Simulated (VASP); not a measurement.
# As in VASP: further runs, part 2 of 2

VASP 6.6.1.

### Step 5. Single point, PBE

This run uses another cell than the first one.

File INCAR:

```
ALGO     = Normal         # electronic algorithm
DIPOL    = 0.5 0.5 0.428
EDIFF    = 1E-6           # SCF threshold, eV
ENCUT    = 400            # plane-wave cutoff, eV
GGA      = PE             # functional
GGA_COMPAT= False        
IDIPOL   = 3            
ISIF     = 2              # what is computed and relaxed
ISMEAR   = 0              # smearing method
LASPH    = True           # aspherical terms in the spheres
LCHARG   = False          # write CHGCAR
LDIPOL   = True         
LREAL    = False          # projectors in reciprocal space
LWAVE    = False          # write WAVECAR
NBANDS   = 12             # bands
NELM     = 120            # most SCF steps
NELMDL   = -8           
PREC     = Accurate       # precision mode
SIGMA    = 0.05           # smearing width, eV
```

File KPOINTS:

```
k-points
0
Gamma
  12 12 1
```

File POSCAR:

```
As
1.0
    3.6055096697      0.0000000003      0.0000000000
   -1.8027548351      3.1224629674      0.0000000000
    0.0000000000      0.0000000000     26.3020121410
As
2
Direct
    0.3333333333      0.6666666667      0.4013176544
    0.6666666667      0.3333333333      0.4542067069
```

Potentials or basis: VASP PAW PBE potentials, release 64 (As).

Run with:

```console
> cat potpaw_PBE.64/As/POTCAR > POTCAR
> mpirun -np 1 vasp_std > vasp.out
```

OUTCAR:

```text
EDIFF = 1E-6
   ENCUT = 400
   GGA = PE
   ISIF = 2
   ISMEAR = 0
   LASPH = True
   LREAL = False
   NELM = 120
   NELMDL = -8
   PREC = Accurate

 ion  position               nearest neighbor table
   1  0.333  0.667  0.401-   2 2.50   2 2.50   2 2.50
   2  0.667  0.333  0.454-   1 2.50   1 2.50   1 2.50

  LATTYP: Found a hexagonal cell.
 ALAT       =     3.6055096697
 C/A-ratio  =     7.2949498269

  Lattice vectors:

 A1 = (   3.6055096697,   0.0000000003,   0.0000000000)
 A2 = (  -1.8027548351,   3.1224629674,   0.0000000000)
 A3 = (   0.0000000000,   0.0000000000,  26.3020121410)

Analysis of symmetry for initial positions (statically):
=====================================================================
 Subroutine PRICEL returns:
 Original cell was already a primitive cell.

 Routine SETGRP: Setting up the symmetry group for a
 hexagonal supercell.

 Subroutine GETGRP returns: Found 12 space group operations
 (whereof  6 operations were pure point group operations)
 out of a pool of 24 trial point group operations.

The static configuration has the point symmetry C_3v.
 The point group associated with its full space group is D_3d.

Analysis of symmetry for dynamics (positions and initial velocities):
=====================================================================
 Subroutine PRICEL returns:
 Original cell was already a primitive cell.

 Routine SETGRP: Setting up the symmetry group for a
 hexagonal supercell.

 Subroutine GETGRP returns: Found 12 space group operations
 (whereof  6 operations were pure point group operations)
 out of a pool of 24 trial point group operations.

The dynamic configuration has the point symmetry C_3v.
 The point group associated with its full space group is D_3d.

 Subroutine INISYM returns: Found 12 space group operations
 (whereof  6 operations are pure point group operations),
 and found     1 'primitive' translations

----------------------------------------------------------------------------------------

                                     Primitive cell

  volume of cell :     296.1099

  direct lattice vectors                    reciprocal lattice vectors
     3.605509670  0.000000000  0.000000000     0.277353299  0.160130002  0.000000000
    -1.802754835  3.122462967  0.000000000    -0.000000000  0.320260003  0.000000000
     0.000000000  0.000000000 26.302012141     0.000000000  0.000000000  0.038019905

  length of vectors
     3.605509670  3.605509670 26.302012141     0.320260003  0.320260003  0.038019905

  position of ions in fractional coordinates (direct lattice)
     0.333333333  0.666666667  0.401317654
     0.666666667  0.333333333  0.454206707

  ion indices of the primitive-cell ions
   primitive index   ion index
                 1           1
                 2           2

----------------------------------------------------------------------------------------

 KPOINTS: k-points

Automatic generation of k-mesh.
 Grid dimensions read from file:
 generate k-points for:   12   12    1

 Generating k-lattice:

  Cartesian coordinates                     Fractional coordinates (reciprocal lattice)
     0.023112775  0.013344167  0.000000000     0.083333333  0.000000000  0.000000000
    -0.000000000  0.026688334  0.000000000     0.000000000  0.083333333  0.000000000
     0.000000000  0.000000000  0.038019905     0.000000000  0.000000000  1.000000000

  Length of vectors
[... 41 lines left out ...]
   ISTART =      0    job   : 0-new  1-cont  2-samecut
   ICHARG =      2    charge: 1-file 2-atom 10-const
   ISPIN  =      1    spin polarized calculation?
   LNONCOLLINEAR =      F non collinear calculations
   LSORBIT =      F    spin-orbit coupling
   LASPH  =      T    aspherical Exc in radial PAW
   ENCUT  =  400.0 eV  29.40 Ry    5.42 a.u.   5.88  5.88 42.89*2*pi/ulx,y,z
   NELM   =    120;   NELMIN=  2; NELMDL= -8     # of ELM steps
   EDIFF  = 0.1E-05   stopping-criterion for ELM
   LREAL  =      F    real-space projection
   EDIFFG = 0.1E-04   stopping-criterion for IOM
   NSW    =      0    number of steps for IOM
   IBRION =     -1    ionic relax: 0-MD 1-quasi-New 2-CG
   NFREE  =      0    steps in history (QN), initial steepest desc. (CG)
   ISIF   =      2    stress and relaxation
   ISYM   =      2    0-nonsym 1-usesym 2-fastsym
   POTIM  = 0.5000    time-step for ionic-motion
   TEBEG  =    0.0;   TEEND  =   0.0 temperature during run
   PSTRESS=    0.0 pullay stress
   NELECT =      10.0000    total number of electrons
   NUPDOWN=      -1.0000    fix difference up-down
   EMIN   =  10.00;   EMAX   =-10.00  energy-range for DOS
   EFERMI =   0.00;   METHOD = LEGACY
   ISMEAR =     0;   SIGMA  =   0.05  broadening in eV -4-tet -1-fermi 0-gaus
   EFERMI_NEDOS =   21; number of points for ismear=-14 and -15
   IALGO  =     38    algorithm
   IMIX   =      4    mixing-type and parameters
     AMIX     =   0.40;   BMIX     =  1.00
     AMIX_MAG =   1.60;   BMIX_MAG =  1.00
  volume/ion in A,a.u.               =     148.05       999.12
  Fermi-wavevector in a.u.,A,eV,Ry     =   0.529164  0.999975  3.809833  0.280015
  Thomas-Fermi vector in A             =   1.551133
   LORBIT       =      0    0 simple, 1 ext, 2 COOP (PROOUT), +10 PAW based schemes
   GGA     = PE    functional components
   LHFCALC =     F    Hartree Fock is set to
   AEXX    =    0.0000 exact exchange contribution
   IVDW    =     0    specifies the selected vdW correction
   LEPSILON=     F    determine dielectric tensor
   LRPA    =     F    only Hartree local field effects (RPA)
 non-spin polarized calculation
 Gauss-broadening in eV      SIGMA  =   0.05
  energy-cutoff  :      400.00
  volume of cell :      296.11
 maximum number of plane-waves:      5407
 NGX is ok and might be reduce to    24

 number of electron      10.0000000 magnetization

 dipolmoment           0.000000      0.000000      0.000000 electrons x Angstroem

 number of electron       9.9999995 magnetization

 dipolmoment           0.000000      0.000000     -0.000000 electrons x Angstroem

 Free energy of the ion-electron system (eV)
  ---------------------------------------------------
  ext. energy  EPLUGINS =         0.00000000
  ---------------------------------------------------
  free energy    TOTEN  =        -9.33313894 eV

  energy without entropy =       -9.33313894  energy(sigma->0) =       -9.33313894

 E-fermi :  -3.7104     XC(G=0):  -2.0008

 val. band max:       -3.9608809470   @ k =   0.0000   0.0000   0.0000
 cond. band min:      -2.3243066859   @ k =   0.3333   0.0000   0.0000
 fundamental gap:      1.6365742610
 Fermi energy:        -3.7103948296

 k-point     1 :       0.0000    0.0000    0.0000
  band No.  band energies     occupation
      1     -17.4237      2.00000
      2     -11.0950      2.00000
      3      -4.4739      2.00000
      4      -3.9609      2.00000
      5      -3.9609      2.00000
      6      -2.0157      0.00000
      7      -0.4490      0.00000
      8      -0.4490      0.00000
      9       0.9152      0.00000
     10       1.1614      0.00000
     11       1.5804      0.00000
     12       1.8792      0.00000
[... 256 lines left out ...]
 k-point    19 :       0.3333    0.3333    0.0000
  band No.  band energies     occupation
      1     -13.8854      2.00000
      2     -13.8854      2.00000
      3      -8.3094      2.00000
      4      -5.9150      2.00000
      5      -5.9150      2.00000
      6      -1.9183      0.00000
      7       0.6395      0.00000
      8       0.6395      0.00000
      9       4.1385      0.00000
     10       4.9553      0.00000
     11       4.9553      0.00000
     12       5.7448      0.00000

------------------------ aborting loop because EDIFF is reached ----------------------------------------

 vacuum level on the upper side and lower side of the slab       (xc-potential included)        -0.007        -0.007

  FORCE on cell =-STRESS in cart. coord.  units (eV):
  Direction    XX          YY          ZZ          XY          YZ          ZX
  --------------------------------------------------------------------------------------
  -------------------------------------------------------------------------------------
  Total        0.0658933      0.0658933      0.1106128      0.0000000      0.0000000     -0.0000000
  in kB        0.3565322      0.3565322      0.5984985      0.0000000      0.0000000     -0.0000000
  external PRESSURE =       0.4371877 kB  Pullay stress =       0.0000000 kB

 VOLUME and BASIS-vectors are now :
 -----------------------------------------------------------------------------
  energy-cutoff  :      400.00
  volume of cell :      296.11
      direct lattice vectors                 reciprocal lattice vectors
     3.605509670  0.000000000  0.000000000     0.277353299  0.160130002  0.000000000
    -1.802754835  3.122462967  0.000000000    -0.000000000  0.320260003  0.000000000
     0.000000000  0.000000000 26.302012141     0.000000000  0.000000000  0.038019905

 POSITION                                       TOTAL-FORCE (eV/Angst)
 -----------------------------------------------------------------------------------
     -0.00000      2.08164     10.55546         0.000000     -0.000000     -0.084219
      1.80275      1.04082     11.94655        -0.000000      0.000000      0.084219
 -----------------------------------------------------------------------------------
    total drift:                               -0.000000      0.000000      0.000000

  FREE ENERGIE OF THE ION-ELECTRON SYSTEM (eV)
  ---------------------------------------------------
  free  energy   TOTEN  =        -9.3331389354 eV

  energy  without entropy=       -9.3331389354  energy(sigma->0) =       -9.33313894

 vacuum level on the upper side and lower side of the slab         1.423         1.423
```

Wall time 92 s (1 thread of Intel Xeon (Emerald Rapids), shared host); peak memory 0.29 GiB.

Results:

* Free energy: -9.3331 eV
* Largest force: 0.084 eV/Å
* Band gap on the k mesh: 1.64 eV (least direct gap 1.95 eV)

Forces on the atoms (eV/Å):
```
As   0.000  0.000 -0.084
As   0.000  0.000  0.084
```

Levels at points of the mesh, in eV from the valence-band top:
```csv
k point,band 1,band 2,band 3,band 4,band 5,band 6,band 7,band 8,band 9,band 10
"(0.00, 0.00, 0.00)",-13.46,-7.13,-0.51,0.00,0.00,1.95,3.51,3.51,4.88,5.12
"(0.50, 0.00, 0.00)",-11.03,-9.09,-3.37,-1.87,-1.54,1.98,3.18,4.55,6.31,8.31
```

### Step 6. Single point, PBE

This run uses another cell than the first one.

File INCAR:

```
SYSTEM = As
PREC = Accurate
ENCUT = 400
EDIFF = 1E-6
ISMEAR = 0
SIGMA = 0.02
LREAL = .FALSE.
LASPH = .TRUE.
NELM = 120
ALGO = Normal
ISIF = 2
LWAVE = .FALSE.
LCHARG = .FALSE.
LDIPOL = .TRUE.
IDIPOL = 3
DIPOL = 0.5 0.5 0.429
GGA = PE
NBANDS = 12
GGA_COMPAT = .FALSE.
NELMDL = -8
```

File KPOINTS:

```
Automatic mesh
0
G
  12 12 1
  0 0 0
```

File POSCAR:

```
As
1.0
    3.6415647661      0.0000000000      0.0000000000
   -1.8207823830      3.1536875969      0.0000000000
    0.0000000000      0.0000000000     26.5821769978
As
2
Direct
    0.3333333333      0.6666666667      0.4025379030
    0.6666666667      0.3333333333      0.4545091705
```

Potentials or basis: VASP PAW PBE potentials, release 64 (As).

Run with:

```console
> cat potpaw_PBE.64/As/POTCAR > POTCAR
> mpirun -np 1 vasp_std > vasp.out
```

Run time: 84 s. Hardware: 1 thread of Intel Xeon 8481C, shared host; peak memory 0.3 GiB.

Results (log left out):

| Property | Result |
| --- | --- |
| Free energy | -9.3295 eV |
| Largest force | 0.080 eV/Å |
| Band gap on the k mesh | 1.73 eV (least direct gap 1.86 eV) |

Forces on the atoms (eV/Å):
```
As   0.000  0.000 -0.080
As   0.000  0.000  0.080
```

Levels at points of the mesh, in eV from the valence-band top:
| k point | band 2 | band 3 | band 4 | band 5 | band 6 | band 7 | band 8 | band 9 |
| --- | --- | --- | --- | --- | --- | --- | --- | --- |
| (0.00, 0.00, 0.00) | -6.98 | -0.32 | 0.00 | 0.00 | 1.86 | 3.51 | 3.51 | 5.00 |
| (0.50, 0.00, 0.00) | -8.98 | -3.21 | -1.81 | -1.38 | 2.03 | 3.33 | 4.59 | 6.44 |

### Step 7. The runs side by side

```csv
level,cell,cutoff (eV),smearing,gap on the mesh (eV),largest force (eV/Å)
r2SCAN,"a = 3.606, b = 3.606, c = 22.782 Å, angles 90.0, 90.0, 120.0°, 2 atoms, atomic positions A",440,gaussian 0.02 eV,1.94,0.33
PBE,"a = 3.762, b = 3.762, c = 22.702 Å, angles 90.0, 90.0, 120.0°, 2 atoms, atomic positions B",400,gaussian 0.02 eV,1.28,0.07
PBEsol,"a = 3.544, b = 3.544, c = 26.582 Å, angles 90.0, 90.0, 120.0°, 2 atoms, atomic positions C",400,gaussian 0.02 eV,1.48,0.11
PBE,"a = 3.606, b = 3.606, c = 26.302 Å, angles 90.0, 90.0, 120.0°, 2 atoms, atomic positions A",400,gaussian 0.05 eV,1.64,0.08
PBE,"a = 3.642, b = 3.642, c = 26.582 Å, angles 90.0, 90.0, 120.0°, 2 atoms, atomic positions D",400,gaussian 0.02 eV,1.73,0.08
```

Alike in all rows: task single point; potentials or basis VASP PAW PBE potentials, release 64 (As); no spin polarisation; k mesh 12 × 12 × 1.

Caveats: the PAW data sets were made with another functional, which shifts forces and pressure a little (at least some runs).

Total energies depend on the potentials used, so only differences within one code and one set of settings carry meaning.
